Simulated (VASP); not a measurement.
Set up this calculation in VASP 6.6.1, as the native input.

```
Task                   : single point
Functional             : LDA
Potentials or basis    : VASP PAW LDA potentials, release 64 (La, Au)
Cutoff                 : 500 eV
k mesh                 : 5 × 5 × 5
Occupations            : fermi-dirac, width 0.1 eV
Spin                   : no spin polarisation
Dipole correction      : no
Further INCAR settings : ALGO = Normal; EDIFF = 1e-06; NBANDS = 30
```

The structure of LaAu3 lies in POSCAR:

```
LaAu3
1.0
    0.0000000000      3.5519700000      3.5519700000
    3.5519700000      0.0000000000      3.5519700000
    3.5519700000      3.5519700000      0.0000000000
La Au
1 3
Direct
    0.0000000000      0.0000000000      0.0000000000
    0.2500000000      0.2500000000      0.2500000000
    0.7500000000      0.7500000000      0.7500000000
    0.5000000000      0.5000000000      0.5000000000
```

One way to write it, as run:

INCAR

```
ALGO     = Normal         # electronic algorithm
EDIFF    = 1E-6           # SCF threshold, eV
ENCUT    = 500            # plane-wave cutoff, eV
GGA      = CA             # functional
GGA_COMPAT= F            
ISIF     = 2              # what is computed and relaxed
ISMEAR   = -1             # smearing method
LASPH    = T              # aspherical terms in the spheres
LCHARG   = T              # write CHGCAR
LELF     = T              # ELF
LMAXMIX  = 6              # l up to which the mixer works
LREAL    = F              # projectors in reciprocal space
LVHAR    = T            
LWAVE    = F              # write WAVECAR
NBANDS   = 30             # bands
NELM     = 200            # most SCF steps
PREC     = Accurate       # precision mode
SIGMA    = 0.1            # smearing width, eV
```

KPOINTS

```
k-points
0
Gamma
  5 5 5
```

Potentials or basis: VASP PAW LDA potentials, release 64 (La, Au).

Run with:

```console
$ cat potpaw_LDA.64/La/POTCAR potpaw_LDA.64/Au/POTCAR > POTCAR
$ mpirun -np 1 vasp_std > vasp.out
```

Results of the run:

```yaml
Pressure: -6.6 GPa
Band_gap_on_the_k_mesh: zero (bands 22 and 23 overlap by 1.16 eV)
```

Caveat: the cell stands under tension; spin-orbit coupling is left out, which moves the levels of the heavy elements.

It took 48 s on 1 thread of Intel Xeon 8481C (shared host), peak memory 0.21 GiB.
